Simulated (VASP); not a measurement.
**Si: single point with LDA**

Crystal: Si.

```
Si
1.0
     0.00000   -2.70080   -2.70080
     0.00000    2.70080   -2.70080
     5.14934    0.00000    0.00000
Si
4
Direct
  0.50000 0.50000 0.00000
  0.00000 0.00000 0.50000
  0.00000 0.50000 0.25000
  0.50000 0.00000 0.75000
```

* Program: VASP 6.6.1
* Task: single point
* Functional: LDA
* Potentials or basis: VASP PAW LDA potentials, release 64 (Si)
* Cutoff: 520 eV
* k mesh: 10 × 10 × 6
* Occupations: gaussian, width 0.05 eV
* Spin: no spin polarisation

* Pressure: 5.1 GPa
* Band gap on the k mesh: zero (bands 8 and 9 overlap by 0.16 eV)

Stress tensor (GPa, compression positive):
```
7.79 0.00 0.00
0.00 3.73 0.00
0.00 0.00 3.73
```

Levels at points of the mesh, in eV from the Fermi level:
```tsv
k point	band 6	band 7	band 8	band 9	band 10	band 11
(0.00, 0.00, 0.00)	-0.17	-0.17	0.16	0.16	0.16	2.39
(0.50, 0.00, 0.00)	-3.90	-1.72	-1.72	2.03	2.03	4.81
(0.50, 0.50, 0.00)	-2.95	-2.95	-2.95	0.55	0.55	0.55
(0.00, 0.00, 0.50)	-2.27	-2.27	-2.27	0.66	0.66	3.04
(0.50, 0.00, 0.50)	-1.54	-1.08	-1.08	1.51	1.51	3.00
(0.50, 0.50, 0.50)	-4.24	-4.24	-4.24	4.52	4.52	4.52
```

Wall time 34 s on 1 thread of AMD EPYC 9R45 96-Core Processor (Zen 5), with other jobs on the host, peak memory 0.16 GiB.

Caveat: the cell stands under pressure; semilocal functionals underestimate gaps, and a narrow one can read as zero.
